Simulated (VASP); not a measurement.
Runs of VASP 6.6.1 on BeTe. The structure is that of space group F-43m (No. 216), or close to it. The cells are those of the table. 

| level | cell | k mesh | smearing | grid for exact exchange (PRECFOCK) | screening parameter | gap on the mesh (eV) | pressure (GPa) |
| --- | --- | --- | --- | --- | --- | --- | --- |
| HSE06 | a = 4.102, b = 4.102, c = 4.000 Å, angles 60.8, 60.8, 58.4°, 2 atoms | 6 × 6 × 6 | gaussian 0.01 eV | Normal | 0.2079 1/Å | 2.60 | -3.5 |
| PBE | a = 4.102, b = 4.102, c = 4.000 Å, angles 60.8, 60.8, 58.4°, 2 atoms | 8 × 8 × 8 | fermi-dirac 0.02 eV | - | - | 1.93 | -2.2 |
| PBE | a = 4.200 Å, angles 60.0°, 2 atoms | 8 × 8 × 8 | fermi-dirac 0.02 eV | - | - | 2.31 | -6.0 |
| PBE | a = 4.000, b = 4.020, c = 4.020 Å, angles 59.7, 60.2, 60.2°, 2 atoms | 4 × 4 × 4 | gaussian 0.01 eV | - | - | 1.98 | 0.2 |
| PBE | a = 4.102, b = 4.102, c = 4.000 Å, angles 60.8, 60.8, 58.4°, 2 atoms | 4 × 4 × 4 | gaussian 0.01 eV | - | - | 1.92 | -1.9 |
| PBE | a = 4.000, b = 4.020, c = 4.020 Å, angles 59.7, 60.2, 60.2°, 2 atoms | 8 × 8 × 8 | fermi-dirac 0.02 eV | - | - | 1.99 | -0.2 |
| PBE | a = 4.200 Å, angles 60.0°, 2 atoms | 4 × 4 × 4 | gaussian 0.01 eV | - | - | 2.31 | (b) |
| PBE | a = 3.996, b = 3.996, c = 3.960 Å, angles 60.3, 60.3, 59.4°, 2 atoms | 4 × 4 × 4 | gaussian 0.01 eV | - | - | 1.89 | 1.5 |
| PBE | a = 4.000, b = 4.000, c = 4.040 Å, angles 59.7, 59.7, 59.3°, 2 atoms | 4 × 4 × 4 | gaussian 0.01 eV | - | - | 1.90 | 0.8 |
| PBE | a = 4.000 Å, angles 60.0°, 2 atoms | 4 × 4 × 4 | gaussian 0.01 eV | - | - | 2.00 | 0.8 |
| r2SCAN | a = 4.200 Å, angles 60.0°, 2 atoms | 8 × 8 × 8 | gaussian 0.01 eV | - | - | 2.68 | (a) |
| r2SCAN | a = 4.000 Å, angles 60.0°, 2 atoms | 8 × 8 × 8 | gaussian 0.01 eV | - | - | 2.37 | 0.2 |

Alike in all rows: task single point; potentials or basis VASP PAW PBE potentials, release 64 (Be, Te); no spin polarisation; cutoff (eV) 520.

Fill in the values left out.

(a) -6.5; (b) -5.7.

Caveats: some runs use coarse meshes; spin-orbit coupling is left out, which moves the levels of the heavy elements; the PAW data sets were made with another functional, which shifts forces and pressure a little (some runs).

A k mesh can miss the band edges, and the runs leave out spin-orbit coupling on Te.

Wall times with 2 atoms in the input: PBE single point (9 runs), 6.8 to 51 s each; r2SCAN single point (2 runs), 89 s to 1.7 min each; HSE06 single point, 55 min. They ran on one MPI rank of AMD EPYC 7R13. Launch command: `mpirun -np 1 vasp_std > vasp.out`. The times give a sense of scale, and aren't a controlled comparison. The hosts were shared with other jobs, which can slow a run.
